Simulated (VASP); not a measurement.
# B16As16F (a cell with a defect) in VASP: a series of runs, part 2 of 2

VASP 6.6.1. The steps go on from the part before.

### 3 Single point, PBE

Contents of INCAR:

```
SYSTEM = B16As16F
PREC     = Accurate       ! precision mode
ENCUT    = 520            ! plane-wave cutoff, eV
EDIFF    = 1E-6           ! SCF threshold, eV
ISMEAR   = -1             ! smearing method
SIGMA    = 0.01           ! smearing width, eV
LREAL    = Auto         
LASPH    = .TRUE.         ! aspherical terms in the spheres
NELM     = 120            ! most SCF steps
ALGO     = Normal         ! electronic algorithm
ISIF     = 2              ! what is computed and relaxed
LWAVE    = .FALSE.        ! write WAVECAR
LCHARG   = .FALSE.        ! write CHGCAR
GGA      = PE             ! functional
NBANDS   = 90             ! bands
NELECT   = 136.0        
GGA_COMPAT= .FALSE.
```

Contents of KPOINTS:

```
regular mesh
0
G
  1 1 1
  0 0 0
```

Contents of POSCAR:

```
B16As16F
1.0
   -4.8093418000      4.8093418000     -4.8093418000
    4.8093418000      4.8093418000      4.8093418000
    4.8093418000     -4.8093418000     -4.8093418000
B As F
16 16 1
Direct
    0.0006010402      0.0007760875      0.7500781778
    0.0079829492      0.2581488664      0.5074560299
    0.0005934594      0.5007733422      0.2500667644
   -0.0068230150      0.7507682371      0.0000607676
    0.2505883604      0.0007411591      0.5000157447
    0.2505737593      0.2507990818      0.2500840768
    0.2451709576      0.4953462927      0.0000299879
    0.2451727529      0.7507978036      0.7446763583
    0.5005869180      0.0061678350      0.2554636176
    0.5005801083      0.2433562852      0.0000483713
    0.5005955183      0.4953625794      0.7446569702
    0.5006159127      0.7507842539      0.4926796331
    0.7559823369      0.0061449145      0.0000276839
    0.7505890509      0.2508107902      0.7500960591
    0.7505748211      0.5007396812      0.5000056658
    0.7559811319      0.7507919947      0.2554760494
    0.0010940416      0.0017593425      0.0000767731
    0.0000699656      0.2502626085      0.7505540193
    0.0001202833      0.5012647151      0.4995874724
    0.0010442162      0.7507532663      0.2510258050
    0.2496006550      0.0002903559      0.7490473567
    0.2510955413      0.2502741149      0.4995900548
    0.2496152183      0.4998130626      0.2495545588
    0.2415358349      0.7507670688      0.0000763849
    0.5006213045      0.0017664166      0.5005700770
    0.5005428013      0.2512323424      0.2510141946
    0.5006294471      0.4917433547      0.0000907855
    0.5005545176      0.7507426196      0.7410033686
    0.7596078726      0.0098110827      0.2590535773
    0.7515688045      0.2512502033      0.0000760519
    0.7500954298      0.4998027156      0.7490523915
    0.7515894550      0.7507753848      0.5005641751
    0.5005210260      0.7507162808      0.0000188295
```

Potentials or basis: VASP PAW PBE potentials, release 64 (B, As, F).

Run with:

```
> cat potpaw_PBE.64/B/POTCAR potpaw_PBE.64/As/POTCAR potpaw_PBE.64/F/POTCAR > POTCAR
> mpirun -np 1 vasp_gam > vasp.out
```

OUTCAR:

```text
SYSTEM = B16As16F
   PREC = Accurate
   ENCUT = 520
   EDIFF = 1E-6
   ISMEAR = -1
   LREAL = Auto
   LASPH = .TRUE.
   NELM = 120
   ISIF = 2
   GGA = PE
   NELECT = 136.0

 ion  position               nearest neighbor table
   1  0.001  0.001  0.750-  18 2.08  21 2.08  17 2.08  32 2.08
   2  0.008  0.258  0.507-  29 2.07  19 2.07  22 2.07  18 2.07
   3  0.001  0.501  0.250-  20 2.08  23 2.08  30 2.08  19 2.08
   4  0.993  0.751  0.000-  24 2.07  20 2.07  17 2.07  31 2.07
   5  0.251  0.001  0.500-  22 2.08  25 2.08  20 2.08  21 2.08
   6  0.251  0.251  0.250-  22 2.08  17 2.08  23 2.08  26 2.08
[... 15 lines left out ...]
  22  0.251  0.250  0.500-  11 2.05   2 2.07   5 2.08   6 2.08
  23  0.250  0.500  0.250-   7 2.05  12 2.07   6 2.08   3 2.08
  24  0.242  0.751  0.000-   4 2.07   9 2.14   7 2.14   8 2.14  33 2.16
  25  0.501  0.002  0.501-   9 2.05  12 2.07   5 2.08  14 2.08
  26  0.501  0.251  0.251-   9 2.05  10 2.07  15 2.08   6 2.08
  27  0.501  0.492  0.000-  10 2.07  16 2.14  11 2.14   7 2.14  33 2.16
  28  0.501  0.751  0.741-  12 2.07  11 2.14  13 2.14   8 2.14  33 2.16
  29  0.760  0.010  0.259-   2 2.07  13 2.14   9 2.14  16 2.14  33 2.16
  30  0.752  0.251  0.000-  13 2.05  10 2.07  14 2.08   3 2.08
  31  0.750  0.500  0.749-  11 2.05   4 2.07  14 2.08  15 2.08
  32  0.752  0.751  0.501-  16 2.05  12 2.07   1 2.08  15 2.08
  33  0.501  0.751  0.000-  24 2.16  27 2.16  28 2.16  29 2.16

  LATTYP: Found a body centered cubic cell.
 ALAT       =     9.6186836000

  Lattice vectors:

 A1 = (  -4.8093418000,   4.8093418000,  -4.8093418000)
 A2 = (   4.8093418000,   4.8093418000,   4.8093418000)
 A3 = (   4.8093418000,  -4.8093418000,  -4.8093418000)

Analysis of symmetry for initial positions (statically):
=====================================================================
 Subroutine PRICEL returns:
 Original cell was already a primitive cell.

 Routine SETGRP: Setting up the symmetry group for a
 body centered cubic supercell.

 Subroutine GETGRP returns: Found  1 space group operations
 (whereof  1 operations were pure point group operations)
 out of a pool of 48 trial point group operations.

The static configuration has the point symmetry C_1 .
[... 177 lines left out ...]
   LHFCALC =     F    Hartree Fock is set to
   AEXX    =    0.0000 exact exchange contribution
   IVDW    =     0    specifies the selected vdW correction
   LEPSILON=     F    determine dielectric tensor
   LRPA    =     F    only Hartree local field effects (RPA)
 non-spin polarized calculation
  energy-cutoff  :      520.00
  volume of cell :      444.96
 maximum number of plane-waves:      5997
 NGX is ok and might be reduce to    64
   NGX = 31   NGY = 31   NGZ = 31

 number of electron     136.0000003 magnetization

 Free energy of the ion-electron system (eV)
  ---------------------------------------------------
  ext. energy  EPLUGINS =         0.00000000
  ---------------------------------------------------
  free energy    TOTEN  =      -172.13269219 eV

  energy without entropy =     -172.13269219  energy(sigma->0) =     -172.13269219

 E-fermi :   6.3891     XC(G=0): -10.5937

 val. band max:        6.0827365639   @ k =   0.0000   0.0000   0.0000
 cond. band min:       7.4051405263   @ k =   0.0000   0.0000   0.0000
 fundamental gap:      1.3224039624
 Fermi energy:         6.3890814333

 k-point     1 :       0.0000    0.0000    0.0000
  band No.  band energies     occupation
      1     -18.2091      2.00000
      2      -9.1290      2.00000
      3      -6.8442      2.00000
      4      -6.8442      2.00000
      5      -6.8280      2.00000
      6      -6.8279      2.00000
[... 72 lines left out ...]
     79       9.4445      0.00000
     80       9.4445      0.00000
 [bands above 80 left out]

------------------------ aborting loop because EDIFF is reached ----------------------------------------

  FORCE on cell =-STRESS in cart. coord.  units (eV):
  Direction    XX          YY          ZZ          XY          YZ          ZX
  --------------------------------------------------------------------------------------
  -------------------------------------------------------------------------------------
  Total       25.6459924     25.6458356     25.6439955     -0.0031205     -0.0020343      0.0030944
  in kB       92.3449542     92.3443896     92.3377638     -0.0112362     -0.0073250      0.0111421
  external PRESSURE =      92.3423692 kB  Pullay stress =       0.0000000 kB

 VOLUME and BASIS-vectors are now :
 -----------------------------------------------------------------------------
  energy-cutoff  :      520.00
  volume of cell :      444.96
      direct lattice vectors                 reciprocal lattice vectors
    -4.809341800  4.809341800 -4.809341800     0.000000000  0.103964330 -0.103964330
     4.809341800  4.809341800  4.809341800     0.103964330  0.103964330  0.000000000
     4.809341800 -4.809341800 -4.809341800     0.103964330  0.000000000 -0.103964330

 POSITION                                       TOTAL-FORCE (eV/Angst)
 -----------------------------------------------------------------------------------
      3.60822     -3.60076     -3.60654         0.000591      0.004052      0.000866
      3.64366     -1.16061     -1.23740         0.002104      0.001712     -0.001550
      3.60819      1.20859      1.20288         0.001100      0.003821     -0.000121
     -1.16553      8.38694     -1.16612         0.001601     -0.000049      0.001643
      1.20315     -1.19602     -3.60635         0.001702      0.003782      0.000296
      1.20382      1.20853     -1.20166         0.000039      0.004850     -0.000239
[... 25 lines left out ...]
      2.40347      4.81800     -2.41130         0.003392     -0.009143      0.005175
      1.20337      6.01754      1.20318         0.002095      0.008390     -0.000261
 -----------------------------------------------------------------------------------
    total drift:                               -0.013076     -0.053887     -0.003324

  FREE ENERGIE OF THE ION-ELECTRON SYSTEM (eV)
  ---------------------------------------------------
  free  energy   TOTEN  =      -172.1326921871 eV

  energy  without entropy=     -172.1326921871  energy(sigma->0) =     -172.13269219
```

Run time: 98 s. Hardware: 1 thread of Intel Xeon 8481C, shared host; peak memory 0.53 GiB.

Results:

```yaml
Free_energy: -172.1327 eV
Largest_force: 0.014 eV/Å
```

Forces in eV/Å, atoms in the order of the input:
```
B    0.001  0.004  0.001
B    0.002  0.002 -0.002
B    0.001  0.004  0.000
B    0.002  0.000  0.002
B    0.002  0.004  0.000
B    0.000  0.005  0.000
B    0.000  0.014 -0.001
B   -0.001  0.000 -0.013
B   -0.012  0.001  0.001
B   -0.001  0.000 -0.002
B    0.013  0.000 -0.001
B   -0.002  0.001  0.003
B    0.000 -0.011  0.001
B    0.000  0.004  0.000
B    0.002  0.004 -0.001
B    0.000  0.002  0.012
As  -0.002 -0.006 -0.002
As  -0.011  0.004  0.007
As  -0.006 -0.009 -0.004
As  -0.005 -0.001  0.006
As   0.003 -0.001 -0.008
As   0.004 -0.010  0.006
As   0.006  0.001 -0.010
As  -0.003  0.005 -0.002
As  -0.006 -0.009 -0.004
As  -0.007  0.001  0.003
As   0.006  0.002  0.010
As   0.004  0.001 -0.001
As  -0.001 -0.002  0.001
As   0.001 -0.006  0.002
As   0.005 -0.001 -0.006
As   0.003 -0.009  0.005
F    0.002  0.008  0.000
```

Levels at points of the mesh, in eV from the Fermi level:
```csv
k point,band 66,band 67,band 68,band 69,band 70,band 71
"(0.00, 0.00, 0.00)",-0.31,-0.31,-0.31,1.02,1.02,1.10
```

Caveat: the k points lie up to 0.92 Å⁻¹ apart, too coarse for converged energies, forces and pressures; the cell carries a net charge on a neutralising background, which shifts energy and pressure; the cell is charged against a uniform background, so pressure and absolute levels hang on convention.

### 4 Single point, PBE

Contents of INCAR:

```
SYSTEM = B16As16F
  PREC = Accurate
  ENCUT = 520
  EDIFF = 1E-6
  ISMEAR = -1
  SIGMA = 0.01
  LREAL = Auto
  LASPH = .TRUE.
  NELM = 120
  ALGO = Normal
  ISIF = 2
  LWAVE = .FALSE.
  LCHARG = .FALSE.
  GGA = PE
  NELECT = 136.0
  NBANDS = 90
  GGA_COMPAT = .FALSE.
```

Contents of KPOINTS:

```
Automatic mesh
0
G
  1 1 1
  0 0 0
```

Contents of POSCAR:

```
B16As16F
1.0
   -4.8093418000      4.8093418000     -4.8093418000
    4.8093418000      4.8093418000      4.8093418000
    4.8093418000     -4.8093418000     -4.8093418000
B As F
16 16 1
Direct
    0.0006010178      0.0007760937      0.7500781084
    0.0079829011      0.2581488386      0.5074560307
    0.0005935324      0.5007734114      0.2500668595
   -0.0068229711      0.7507683276      0.0000608191
    0.2505883445      0.0007411617      0.5000157194
    0.2505737895      0.2507990802      0.2500840136
    0.2451709712      0.4953462655      0.0000300457
    0.2451727386      0.7507978535      0.7446763297
    0.5005868994      0.0061678918      0.2554636479
    0.5005801418      0.2433562738      0.0000483434
    0.5005955285      0.4953625879      0.7446569924
    0.5006159055      0.7507842341      0.4926796844
    0.7559823467      0.0061449157      0.0000277585
    0.7505890931      0.2508108282      0.7500960942
    0.7505748500      0.5007397270      0.5000057388
    0.7559810991      0.7507919275      0.2554760196
    0.0010941206      0.0017593884      0.0000768296
    0.0000699680      0.2502626243      0.7505540571
    0.0001202867      0.5012647469      0.4995874903
    0.0010442177      0.7507532528      0.2510258264
    0.2496006834      0.0002903724      0.7490473021
    0.2510955865      0.2502741643      0.4995900894
    0.2496152384      0.4998130929      0.2495545232
    0.2415357544      0.7507669761      0.0000763098
    0.5006213116      0.0017664579      0.5005700572
    0.5005428186      0.2512324036      0.2510141824
    0.5006294208      0.4917432776      0.0000907609
    0.5005544626      0.7507426484      0.7410033739
    0.7596078948      0.0098111139      0.2590535362
    0.7515688529      0.2512502854      0.0000761019
    0.7500953665      0.4998026965      0.7490523963
    0.7515894379      0.7507753972      0.5005641312
    0.5005209861      0.7507162415      0.0000188175
```

Run with:

```
> cat potpaw_PBE.64/B/POTCAR potpaw_PBE.64/As/POTCAR potpaw_PBE.64/F/POTCAR > POTCAR
> mpirun -np 1 vasp_gam > vasp.out
```

Run time: 1.8 min. Hardware: 1 thread of Intel Xeon 8481C, shared host; peak memory 0.53 GiB.

It converged, with:

```yaml
Free_energy: -172.1327 eV
Largest_force: 0.014 eV/Å
```

Forces in eV/Å, atoms in the order of the input:
```
B    0.001  0.004  0.001
B    0.002  0.002 -0.002
B    0.001  0.004  0.000
B    0.002  0.000  0.002
B    0.002  0.004  0.000
B    0.000  0.005  0.000
B    0.000  0.014 -0.001
B   -0.001  0.000 -0.013
B   -0.012  0.001  0.001
B   -0.001  0.000 -0.002
B    0.013  0.000 -0.001
B   -0.002  0.001  0.003
B    0.000 -0.011  0.001
B    0.000  0.004  0.000
B    0.002  0.004 -0.001
B    0.000  0.002  0.012
As  -0.002 -0.006 -0.002
As  -0.011  0.004  0.007
As  -0.006 -0.009 -0.004
As  -0.005 -0.001  0.006
As   0.004 -0.001 -0.008
As   0.004 -0.010  0.006
As   0.006  0.001 -0.010
As  -0.003  0.005 -0.002
As  -0.006 -0.009 -0.004
As  -0.007  0.001  0.003
As   0.006  0.002  0.010
As   0.004  0.001 -0.001
As  -0.001 -0.002  0.001
As   0.001 -0.006  0.002
As   0.005 -0.001 -0.006
As   0.003 -0.009  0.005
F    0.002  0.008  0.000
```

Levels at points of the mesh, in eV from the Fermi level:
| k point | band 65 | band 66 | band 67 | band 68 | band 69 | band 70 | band 71 | band 72 |
| --- | --- | --- | --- | --- | --- | --- | --- | --- |
| (0.00, 0.00, 0.00) | -1.60 | -0.31 | -0.31 | -0.31 | 1.02 | 1.02 | 1.10 | 1.10 |

Caveat: the k points lie up to 0.92 Å⁻¹ apart, too coarse for converged energies, forces and pressures; the cell carries a net charge on a neutralising background, which shifts energy and pressure; the cell is charged against a uniform background, so pressure and absolute levels hang on convention.

### 5 Single point, PBE, collinear spin

Contents of INCAR:

```
SYSTEM = B16As16F
  ALGO = Normal
  EDIFF = 1E-6
  ENCUT = 520
  GGA = PE
  GGA_COMPAT = .False.
  ISIF = 2
  ISMEAR = -1
  ISPIN = 2
  LASPH = .True.
  LCHARG = .False.
  LORBIT = 11
  LREAL = Auto
  LWAVE = .False.
  MAGMOM = 0.03 0.03 0.02 0.03 0.03 0.02 0.02 0.03 0.03 0.03 0.03 0.02 0.03 0.03 0.03 0.03 0.01 0.01 0.01 0.01 0.01 0.01 0.01 0.01 0.01 0.01 0.01 0.01 0.01 0.01 0.01 0.01 0
  NBANDS = 94
  NELM = 200
  NUPDOWN = 1.0
  PREC = Accurate
  SIGMA = 0.01
```

Contents of KPOINTS:

```
k-points
0
Gamma
  1 1 1
  0 0 0
```

Contents of POSCAR:

```
B16As16F
1.0
   -4.8093418000      4.8093418000     -4.8093418000
    4.8093418000      4.8093418000      4.8093418000
    4.8093418000     -4.8093418000     -4.8093418000
B As F
16 16 1
Direct
    0.0059400995      0.0070411357      0.7570169061
   -0.0012197820      0.2501546605      0.5000081041
   -0.0084974844      0.4999628553      0.2499364906
   -0.0012131884      0.7500273490      0.0001599642
    0.2486148880     -0.0001455942      0.4997637136
    0.2431621420      0.2454393982      0.2499432814
    0.2431794788      0.4999980556     -0.0046167928
    0.2485875817      0.7498068047      0.7497787432
    0.4988651417     -0.0070792021      0.2499257319
    0.4987216310      0.2447357232     -0.0052868965
    0.4988713511      0.4999826336      0.7428930061
    0.4977461610      0.7545652206      0.5045363788
    0.7487413529      0.0001447330     -0.0001024911
    0.7487192538      0.2499537173      0.7500661437
    0.7540232894      0.5000185283      0.5052274959
    0.7539984030      0.7552597390      0.2499509522
    0.0020054178     -0.0003493187      0.0005523688
    0.0020007386      0.2505791309      0.7496342929
    0.0025931061      0.4999645693      0.5007806887
    0.0026036168      0.7508242779      0.2499687388
    0.2526747696     -0.0007416328      0.7492055834
    0.2514049732      0.2490630300      0.4993460646
    0.2424473189      0.5000000646      0.2499424702
    0.2514013795      0.7493953400     -0.0010041127
    0.5023440527      0.0003163747      0.5008647822
    0.5024759132      0.2412456186      0.2499609671
    0.5024727136      0.4999805783     -0.0087880666
    0.5023380821      0.7509172627      0.7502897807
    0.7534137735      0.0007399099      0.2499393071
    0.7517373144      0.2491544327     -0.0009075858
    0.7534162791      0.5000107770      0.7507012631
    0.7612555210      0.7587642361      0.5087104307
    0.5014054978      0.5000356557      0.2500126462
```

Potentials or basis: VASP PAW PBE potentials, release 64 (B, As, F).

Run with:

```
> cat potpaw_PBE.64/B/POTCAR potpaw_PBE.64/As/POTCAR potpaw_PBE.64/F/POTCAR > POTCAR
> mpirun -np 1 vasp_gam > vasp.out
```

OUTCAR:

```text
SYSTEM = B16As16F
   EDIFF = 1E-6
   ENCUT = 520
   GGA = PE
   ISIF = 2
   ISMEAR = -1
   ISPIN = 2
   LASPH = .True.
   LORBIT = 11
   LREAL = Auto
   NELM = 200
   NUPDOWN = 1.0
   PREC = Accurate

 ion  position               nearest neighbor table
   1  0.006  0.007  0.757-  32 2.06  17 2.06  18 2.06  21 2.10
   2  0.999  0.250  0.500-  19 2.07  29 2.07  18 2.07  22 2.11
   3  0.992  0.500  0.250-  30 2.06  19 2.06  20 2.06  23 2.09
   4  0.999  0.750  0.000-  20 2.07  31 2.07  17 2.07  24 2.11
   5  0.249  1.000  0.500-  20 2.07  21 2.07  22 2.07  25 2.11
   6  0.243  0.245  0.250-  17 2.05  22 2.05  23 2.12  26 2.17
[... 14 lines left out ...]
  21  0.253  0.999  0.749-  10 2.05   8 2.07   5 2.07   1 2.10
  22  0.251  0.249  0.499-   6 2.05  11 2.06   5 2.07   2 2.11
[... 449 lines left out ...]
      6.01650      3.60078      1.20943        -0.001848      0.001974     -0.002658
      1.21301      1.14779     -1.19111        -0.004341      0.017763     -0.005009
[... 25 lines left out ...]
      2.43458      4.86373     -2.45854         0.002595     -0.007342      0.006699
      1.19581      3.61388     -1.20898        -0.007331      0.004706     -0.004823
 -----------------------------------------------------------------------------------
    total drift:                                0.017178     -0.020429      0.024923

  FREE ENERGIE OF THE ION-ELECTRON SYSTEM (eV)
  ---------------------------------------------------
  free  energy   TOTEN  =      -178.3405687432 eV

  energy  without entropy=     -178.3405687396  energy(sigma->0) =     -178.34056874

 total charge

# of ion       s       p       d       tot
------------------------------------------
    1        0.647   1.208   0.000   1.855
    2        0.644   1.187   0.000   1.831
    3        0.645   1.214   0.000   1.859
    4        0.644   1.187   0.000   1.831
    5        0.644   1.187   0.000   1.831
    6        0.654   1.158   0.000   1.811
[... 25 lines left out ...]
   32        1.176   1.584   0.101   2.861
   33        1.768   4.418   0.000   6.186
--------------------------------------------------
tot         30.832  49.695   1.460  81.987

 magnetization (x)

# of ion       s       p       d       tot
------------------------------------------
    1        0.001   0.021   0.000   0.022
    2        0.001   0.024   0.000   0.026
    3        0.001   0.015   0.000   0.015
    4        0.001   0.024   0.000   0.026
    5        0.001   0.024   0.000   0.026
    6        0.001   0.021   0.000   0.022
[... 25 lines left out ...]
   32       -0.000   0.019   0.003   0.022
   33       -0.000   0.000   0.000   0.000
--------------------------------------------------
tot          0.018   0.647   0.049   0.714
```

stdout:

```text
POSCAR found type information on POSCAR B AsF
 POSCAR found :  3 types and      33 ions
 scaLAPACK will be used
 LDA part: xc-table for (Slater+PW92), standard interpolation
 POSCAR, INCAR and KPOINTS ok, starting setup
 FFT: planning ... GRIDC
 FFT: planning ... GRID_SOFT
 FFT: planning ... GRID
 WAVECAR not read
 entering main loop
```

It took 3.5 min on 1 thread of Intel Xeon 8481C, shared host; peak memory 0.77 GiB.

What came out:

| Quantity | Value |
| --- | --- |
| Free energy | -178.3406 eV |
| Pressure | 5.2 GPa |
| Largest force | 0.020 eV/Å |
| Net moment | 1.00 μB per cell |
| Site moments | B +0.02, +0.03, +0.01 (each value once); As +0.02; F +0.00 μB |
| Valence electrons inside the program's atomic spheres | B 1.85, 1.83, 1.86, 1.81 (each value once); As 2.92, 2.86 (each value once); F 6.19 |

Forces on the atoms (eV/Å):
```
B   -0.001  0.007 -0.007
B   -0.003  0.003 -0.002
B    0.001  0.001 -0.001
B   -0.003  0.003 -0.002
B   -0.002  0.002 -0.003
B   -0.004  0.018 -0.005
B   -0.004  0.004 -0.018
B   -0.002  0.002 -0.003
B   -0.006  0.002 -0.007
B    0.009  0.004 -0.004
B   -0.005  0.006 -0.002
B   -0.019  0.004 -0.004
B   -0.002  0.002 -0.003
B   -0.002  0.003 -0.004
B   -0.004  0.002  0.011
B   -0.004 -0.010 -0.004
As   0.002 -0.007  0.009
As   0.002 -0.008  0.007
As   0.002 -0.001  0.001
As   0.003 -0.001  0.002
As  -0.002 -0.005  0.005
As   0.007 -0.006  0.002
As  -0.002  0.003 -0.004
As   0.007 -0.002  0.007
As   0.008 -0.003  0.009
As   0.007 -0.003  0.005
As   0.006 -0.005  0.003
As   0.007 -0.007  0.003
As   0.005  0.002  0.005
As   0.001 -0.004  0.002
As   0.004 -0.005 -0.001
As   0.003 -0.007  0.007
F   -0.007  0.005 -0.005
```

Caveat: the k points lie up to 0.92 Å⁻¹ apart, too coarse for converged energies, forces and pressures; the total moment is fixed, so each spin has its own Fermi level and the state may be an excited one.
